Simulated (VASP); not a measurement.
# BaTiO3 (Pm) in VASP: single point with r2SCAN

Aim: the single point of BaTiO3 with r2SCAN.

Program: VASP 6.6.1. These are calculated values, not measurements. Logs are shortened: lines on timing, memory, paths and dates and some standing lists are left out, and cuts for length are marked.

## 1. The cell of the first run

Symmetry: Pm, No. 6, monoclinic system. Conventional cell: a = 4.053 Å, b = 3.963 Å, c = 12.660 Å, α = 90.00°, β = 90.31°, γ = 90.00°. Within 4.1 Å of Ba (site symmetry m) lie 12 O at 2.80 to 3.22 Å and 8 Ti at 3.42 to 3.88 Å and 5 Ba at 3.96 to 4.05 Å. Ba (site symmetry m) has 12 O at 2.77 to 2.98 Å and 8 Ti at 3.42 to 3.57 Å within 3.7 Å. Within 3.7 Å of Ba (site symmetry m) lie 12 O at 2.77 to 2.98 Å and 8 Ti at 3.42 to 3.57 Å. Within 2.5 Å of Ti (site symmetry m) lie 5 O at 1.85 to 2.21 Å. Ti (site symmetry m) has 6 O at 1.85 to 2.21 Å within 2.5 Å. Within 2.5 Å of Ti (site symmetry m) lie 6 O at 1.85 to 2.21 Å. Within 2.6 Å of O (site symmetry m) lie 2 Ti at 1.99 Å. O (site symmetry m) has 2 Ti at 1.99 Å within 2.6 Å.

## 2. Single point, r2SCAN (the distance across one plane changed)

The input, POSCAR:

```
BaTiO3
1.0
    0.0000000000      2.8579801945     -2.8741509136
   -3.9633322398      0.0000000000      0.0000000000
    0.0000000000      8.9284899608      8.9750073310
Ba Ti O
3 3 9
Direct
    0.9911202767      0.0000000000      0.8833323697
    0.9915659553      0.0000000000      0.2429963045
    0.9913431160      0.0000000000      0.5631643371
    0.4761181183      0.5000000000      0.0878927549
    0.4758952790      0.5000000000      0.4080607875
    0.4756724397      0.5000000000      0.7282288201
    0.5097494508      1.0000000000      0.0771274763
    0.5095266115      1.0000000000      0.3972955089
    0.5093037722      1.0000000000      0.7174635415
    0.0199381246      0.5000000000      0.0783227522
    0.0197152853      0.5000000000      0.3984907848
    0.0194924460      0.5000000000      0.7186588174
    0.5059070249      0.5000000000      0.2339491386
    0.5056841856      0.5000000000      0.5541171712
    0.5054613463      0.5000000000      0.8742852038
```

The input, INCAR.step1:

```
PREC = Accurate ; ENCUT = 520
ISMEAR = 0 ; SIGMA = 0.05
LREAL = Auto ; LASPH = True
NELM = 60 ; NBANDS = 73
GGA = PE ; ALGO = Normal
EDIFF = 1E-4 ; LWAVE = True
LCHARG = False
```

The input, INCAR.step2:

```
PREC = Accurate ; ENCUT = 520
EDIFF = 1E-7 ; ISMEAR = 0
SIGMA = 0.05 ; LREAL = Auto
LASPH = True ; NELM = 60
ALGO = Normal ; ISIF = 2
LWAVE = False ; LCHARG = False
METAGGA = R2SCAN ; LMIXTAU = True
NBANDS = 73 ; ISTART = 1
```

The input, KPOINTS:

```
Automatic mesh
0
Gamma
  6 6 2
```

Potentials or basis: VASP PAW PBE potentials, release 64 (Ba_sv, Ti_sv, O).

Command:

```
cat potpaw_PBE.64/Ba_sv/POTCAR potpaw_PBE.64/Ti_sv/POTCAR potpaw_PBE.64/O/POTCAR > POTCAR
cp INCAR.step1 INCAR
mpirun -np 1 vasp_std > vasp.out
cp INCAR.step2 INCAR
mpirun -np 1 vasp_std > vasp.out
```

OUTCAR:

```text
PREC = Accurate
   ENCUT = 520
   EDIFF = 1E-7
   ISMEAR = 0
   LREAL = Auto
   LASPH = True
   NELM = 60
   ISIF = 2
   METAGGA = R2SCAN
   ISTART = 1

 ion  position               nearest neighbor table
   1  0.991  0.000  0.883-  15 2.80  15 2.80   9 2.86  15 2.88  15 2.88  12 2.88  12 2.88   9 2.98
                             7 3.14  10 3.17  10 3.17   7 3.22   6 3.42   6 3.42   6 3.48   6 3.48
   2  0.992  0.000  0.243-   8 2.77  11 2.80  11 2.80  13 2.80  13 2.80   8 2.86   7 2.86  13 2.88
                            13 2.88  10 2.88  10 2.88   7 2.98   4 3.42   4 3.42   5 3.48   5 3.48
   3  0.991  0.000  0.563-   9 2.77  12 2.80  12 2.80  14 2.80  14 2.80   9 2.86   8 2.86  14 2.88
                            14 2.88  11 2.88  11 2.88   8 2.98   5 3.42   5 3.42   6 3.48   6 3.48
   4  0.476  0.500  0.088-  10 1.85  13 1.85   7 1.99   7 1.99  10 2.21   2 3.42   2 3.42   2 3.48
                             2 3.48   1 3.80   1 3.80
   5  0.476  0.500  0.408-  11 1.85  14 1.85   8 1.99   8 1.99  13 2.21  11 2.21   3 3.42   3 3.42
                             2 3.48   2 3.48   3 3.48   3 3.48   2 3.57   2 3.57
   6  0.476  0.500  0.728-  12 1.85  15 1.85   9 1.99   9 1.99  14 2.21  12 2.21   1 3.42   1 3.42
                             3 3.48   3 3.48   1 3.48   1 3.48   3 3.57   3 3.57
   7  0.510  0.000  0.077-   4 1.99   4 1.99   2 2.86   2 2.98   1 3.14   1 3.22
   8  0.510  0.000  0.397-   5 1.99   5 1.99   2 2.77   2 2.86   3 2.86   3 2.98
   9  0.509  0.000  0.717-   6 1.99   6 1.99   3 2.77   3 2.86   1 2.86   1 2.98
  10  0.020  0.500  0.078-   4 1.85   4 2.21   2 2.88   2 2.88   1 3.17   1 3.17
  11  0.020  0.500  0.398-   5 1.85   5 2.21   2 2.80   2 2.80   3 2.88   3 2.88
  12  0.019  0.500  0.719-   6 1.85   6 2.21   3 2.80   3 2.80   1 2.88   1 2.88
  13  0.506  0.500  0.234-   4 1.85   5 2.21   2 2.80   2 2.80   2 2.88   2 2.88
  14  0.506  0.500  0.554-   5 1.85   6 2.21   3 2.80   3 2.80   3 2.88   3 2.88
  15  0.505  0.500  0.874-   6 1.85   1 2.80   1 2.80   1 2.88   1 2.88

  LATTYP: Found a simple monoclinic cell.
 ALAT       =     4.0532449058
 B/A-ratio  =     0.9778171149
 C/A-ratio  =     3.1233560684
 COS(beta)  =    -0.0054192541

  Lattice vectors:

 A1 = (   0.0000000000,   2.8579801945,  -2.8741509136)
 A2 = (  -3.9633322398,   0.0000000000,   0.0000000000)
 A3 = (   0.0000000000,   8.9284899608,   8.9750073310)

Analysis of symmetry for initial positions (statically):
=====================================================================
 Subroutine PRICEL returns:
 Original cell was already a primitive cell.

 Routine SETGRP: Setting up the symmetry group for a
 simple monoclinic supercell.

 Subroutine GETGRP returns: Found  2 space group operations
 (whereof  2 operations were pure point group operations)
 out of a pool of  4 trial point group operations.

The static configuration has the point symmetry C_1h.

Analysis of symmetry for dynamics (positions and initial velocities):
=====================================================================
 Subroutine PRICEL returns:
 Original cell was already a primitive cell.

 Routine SETGRP: Setting up the symmetry group for a
 simple monoclinic supercell.

 Subroutine GETGRP returns: Found  2 space group operations
 (whereof  2 operations were pure point group operations)
 out of a pool of  4 trial point group operations.

The dynamic configuration has the point symmetry C_1h.

 Subroutine INISYM returns: Found  2 space group operations
 (whereof  2 operations are pure point group operations),
 and found     1 'primitive' translations

----------------------------------------------------------------------------------------

                                     Primitive cell

  volume of cell :     203.3674

  direct lattice vectors                    reciprocal lattice vectors
     0.000000000  2.857980195 -2.874150914     0.000000000  0.174909743 -0.174003187
    -3.963332240  0.000000000  0.000000000    -0.252312938  0.000000000  0.000000000
     0.000000000  8.928489961  8.975007331     0.000000000  0.056012990  0.055697846

  length of vectors
     4.053244906  3.963332240 12.659727073     0.246719532  0.252312938  0.078991804

  position of ions in fractional coordinates (direct lattice)
     0.991120277  0.000000000  0.883332370
     0.991565955  0.000000000  0.242996304
     0.991343116  0.000000000  0.563164337
     0.476118118  0.500000000  0.087892755
     0.475895279  0.500000000  0.408060787
     0.475672440  0.500000000  0.728228820
     0.509749451  0.000000000  0.077127476
[... 49 lines left out ...]
 ===========================================

 Found     32 irreducible k-points:

 Following reciprocal coordinates:
            Coordinates               Weight
  0.000000  0.000000  0.000000      1.000000
  0.166667  0.000000  0.000000      2.000000
  0.333333  0.000000  0.000000      2.000000
  0.500000  0.000000  0.000000      1.000000
  0.000000  0.166667  0.000000      2.000000
  0.166667  0.166667  0.000000      4.000000
[... 16 lines left out ...]
  0.333333  0.166667  0.500000      4.000000
  0.500000  0.166667  0.500000      2.000000
 [... further k-points ...]
   k-points           NKPTS =     32   k-points in BZ     NKDIM =     32   number of bands    NBANDS=     73
   number of dos      NEDOS =    301   number of ions     NIONS =     15
   total plane-waves  NPLWV =  86400
   dimension x,y,z NGX =    30 NGY =   30 NGZ =   96
   dimension x,y,z NGXF=    60 NGYF=   60 NGZF=  192
   ions per type =               3   3   9
   NGX,Y,Z   is equivalent  to a cutoff of  12.30, 12.58, 12.61 a.u.
   NGXF,Y,Z  is equivalent  to a cutoff of  24.61, 25.17, 25.21 a.u.
 SYSTEM =  unknown system
   PREC   = accura    normal or accurate (medium, high low for compatibility)
   ISTART =      1    job   : 0-new  1-cont  2-samecut
   ICHARG =      0    charge: 1-file 2-atom 10-const
   ISPIN  =      1    spin polarized calculation?
   LNONCOLLINEAR =      F non collinear calculations
   LSORBIT =      F    spin-orbit coupling
   LASPH  =      T    aspherical Exc in radial PAW
   ENCUT  =  520.0 eV  38.22 Ry    6.18 a.u.   7.54  7.37 23.54*2*pi/ulx,y,z
   NELM   =     60;   NELMIN=  2; NELMDL=  0     # of ELM steps
   EDIFF  = 0.1E-06   stopping-criterion for ELM
   LREAL  =      T    real-space projection
   EDIFFG = 0.1E-05   stopping-criterion for IOM
   NSW    =      0    number of steps for IOM
   IBRION =     -1    ionic relax: 0-MD 1-quasi-New 2-CG
   NFREE  =      0    steps in history (QN), initial steepest desc. (CG)
   ISIF   =      2    stress and relaxation
   ISYM   =      2    0-nonsym 1-usesym 2-fastsym
   POTIM  = 0.5000    time-step for ionic-motion
   TEBEG  =    0.0;   TEEND  =   0.0 temperature during run
   PSTRESS=    0.0 pullay stress
   NELECT =     120.0000    total number of electrons
   NUPDOWN=      -1.0000    fix difference up-down
   EMIN   =  10.00;   EMAX   =-10.00  energy-range for DOS
   EFERMI =   0.00;   METHOD = LEGACY
   ISMEAR =     0;   SIGMA  =   0.05  broadening in eV -4-tet -1-fermi 0-gaus
   EFERMI_NEDOS =   21; number of points for ismear=-14 and -15
   IALGO  =     38    algorithm
   IMIX   =      4    mixing-type and parameters
     AMIX     =   0.40;   BMIX     =  1.00
     AMIX_MAG =   1.60;   BMIX_MAG =  1.00
  volume/ion in A,a.u.               =      13.56        91.49
  Fermi-wavevector in a.u.,A,eV,Ry     =   1.373119  2.594818 25.653180  1.885456
  Thomas-Fermi vector in A             =   2.498665
   LORBIT       =      0    0 simple, 1 ext, 2 COOP (PROOUT), +10 PAW based schemes
   METAGGA = R2SCAN    functional components
   LHFCALC =     F    Hartree Fock is set to
   AEXX    =    0.0000 exact exchange contribution
   IVDW    =     0    specifies the selected vdW correction
   LEPSILON=     F    determine dielectric tensor
   LRPA    =     F    only Hartree local field effects (RPA)
 non-spin polarized calculation
 Gauss-broadening in eV      SIGMA  =   0.05
  energy-cutoff  :      520.00
  volume of cell :      203.37
 maximum number of plane-waves:      5513
   NGX = 15   NGY = 15   NGZ = 47

 number of electron     119.9999973 magnetization

 Free energy of the ion-electron system (eV)
  ---------------------------------------------------
  ext. energy  EPLUGINS =         0.00000000
  ---------------------------------------------------
  free energy    TOTEN  =      -222.37516480 eV

  energy without entropy =     -222.37516480  energy(sigma->0) =     -222.37516480

 E-fermi :   3.7262     XC(G=0): -11.5557

 val. band max:        3.5120781255   @ k =   0.5000   0.5000   0.0000
 cond. band min:       5.7851716625   @ k =   0.0000   0.0000   0.0000
 fundamental gap:      2.2730935370
 Fermi energy:         3.7261993244

 k-point     1 :       0.0000    0.0000    0.0000
  band No.  band energies     occupation
      1     -55.5190      2.00000
      2     -55.4816      2.00000
      3     -55.4770      2.00000
      4     -30.7940      2.00000
      5     -30.7675      2.00000
      6     -30.7398      2.00000
[... 1789 lines left out ...]
     71       8.7039      0.00000
     72       9.2994      0.00000

 [... further k-points ...]

 [bands above 72 left out]

------------------------ aborting loop because EDIFF is reached ----------------------------------------

  FORCE on cell =-STRESS in cart. coord.  units (eV):
  Direction    XX          YY          ZZ          XY          YZ          ZX
  --------------------------------------------------------------------------------------
  -------------------------------------------------------------------------------------
  Total       -0.8344116     -1.8622299     -1.7260960      0.0000000     -1.2700653      0.0000000
  in kB       -6.5736963    -14.6710971    -13.5986013      0.0000000    -10.0058810      0.0000000
  external PRESSURE =     -11.6144649 kB  Pullay stress =       0.0000000 kB

 VOLUME and BASIS-vectors are now :
 -----------------------------------------------------------------------------
  energy-cutoff  :      520.00
  volume of cell :      203.37
      direct lattice vectors                 reciprocal lattice vectors
     0.000000000  2.857980195 -2.874150914     0.000000000  0.174909743 -0.174003187
    -3.963332240  0.000000000  0.000000000    -0.252312938  0.000000000  0.000000000
     0.000000000  8.928489961  8.975007331     0.000000000  0.056012990  0.055697846

 POSITION                                       TOTAL-FORCE (eV/Angst)
 -----------------------------------------------------------------------------------
      0.00000     10.71943      5.07929         0.000000      0.755242      0.760643
      0.00000      5.00347     -0.66902         0.000000     -0.266112     -0.304125
      0.00000      7.86145      2.20513         0.000000     -0.046218     -0.076506
     -1.98167      2.14549     -0.57960         0.000000      0.329898      0.351004
     -1.98167      5.00347      2.29455         0.000000      0.002827     -0.140391
     -1.98167      7.86145      5.16870         0.000000      0.325262     -0.007379
      0.00000      2.14549     -0.77288         0.000000     -0.439163     -0.559535
      0.00000      5.00347      2.10127         0.000000      0.022699      0.043112
      0.00000      7.86145      4.97542         0.000000      0.069916      0.067359
     -1.98167      0.75629      0.64564         0.000000     -0.452036     -0.504166
     -1.98167      3.61427      3.51979         0.000000     -0.057058      0.120666
     -1.98167      6.47225      6.39394         0.000000     -0.093845      0.247369
     -1.98167      3.53468      0.64564         0.000000     -0.223076     -0.120711
     -1.98167      6.39266      3.51979         0.000000      0.042360      0.050551
     -1.98167      9.25065      6.39394         0.000000      0.029305      0.072108
 -----------------------------------------------------------------------------------
    total drift:                               -0.000000     -0.014138      0.012394

  FREE ENERGIE OF THE ION-ELECTRON SYSTEM (eV)
  ---------------------------------------------------
  free  energy   TOTEN  =      -222.3751647991 eV

  energy  without entropy=     -222.3751647991  energy(sigma->0) =     -222.37516480
```

Wall time 22 min (1 thread of Intel Xeon 6975P-C (Granite Rapids), shared host); peak memory 0.49 GiB.

What came out:

```yaml
Free_energy: -222.3752 eV
Pressure: -1.2 GPa
Largest_force: 1.072 eV/Å
Band_gap_on_the_k_mesh: 2.27 eV (least direct gap 3.07 eV)
```

Forces in eV/Å, atoms in the order of the input:
```
Ba   0.000  0.755  0.761
Ba   0.000 -0.266 -0.304
Ba   0.000 -0.046 -0.077
Ti   0.000  0.330  0.351
Ti   0.000  0.003 -0.140
Ti   0.000  0.325 -0.007
O    0.000 -0.439 -0.560
O    0.000  0.023  0.043
O    0.000  0.070  0.067
O    0.000 -0.452 -0.504
O    0.000 -0.057  0.121
O    0.000 -0.094  0.247
O    0.000 -0.223 -0.121
O    0.000  0.042  0.051
O    0.000  0.029  0.072
```

Stress tensor (GPa, compression positive):
```
-0.66  0.00  0.00
 0.00 -1.47 -1.00
 0.00 -1.00 -1.36
```

Levels at points of the mesh, in eV from the valence-band top:
```csv
k point,band 57,band 58,band 59,band 60,band 61,band 62,band 63,band 64
"(0.00, 0.00, 0.00)",-1.08,-1.05,-0.97,-0.79,2.27,2.38,2.46,2.57
"(0.50, 0.00, 0.00)",-1.40,-1.28,-0.95,-0.87,2.53,3.21,3.45,3.68
"(0.00, 0.50, 0.00)",-1.47,-1.40,-0.82,-0.69,2.65,3.20,3.44,3.64
"(0.50, 0.50, 0.00)",-0.70,-0.57,-0.48,0.00,3.76,3.80,4.00,4.03
"(0.00, 0.00, 0.50)",-1.14,-1.04,-0.99,-0.80,2.31,2.37,2.55,2.65
"(0.50, 0.00, 0.50)",-1.35,-1.33,-1.20,-0.77,2.68,2.92,3.59,3.65
"(0.00, 0.50, 0.50)",-1.41,-1.29,-1.16,-0.58,2.71,2.95,3.60,3.64
"(0.50, 0.50, 0.50)",-0.57,-0.50,-0.47,0.00,3.75,3.83,3.93,3.96
```

Caveat: the cell differs from its parent crystal (the distance across one plane changed); the PAW data sets were made with another functional, which shifts forces and pressure a little; spin-orbit coupling is left out, which moves the levels of the heavy elements. A k mesh can miss the band edges.
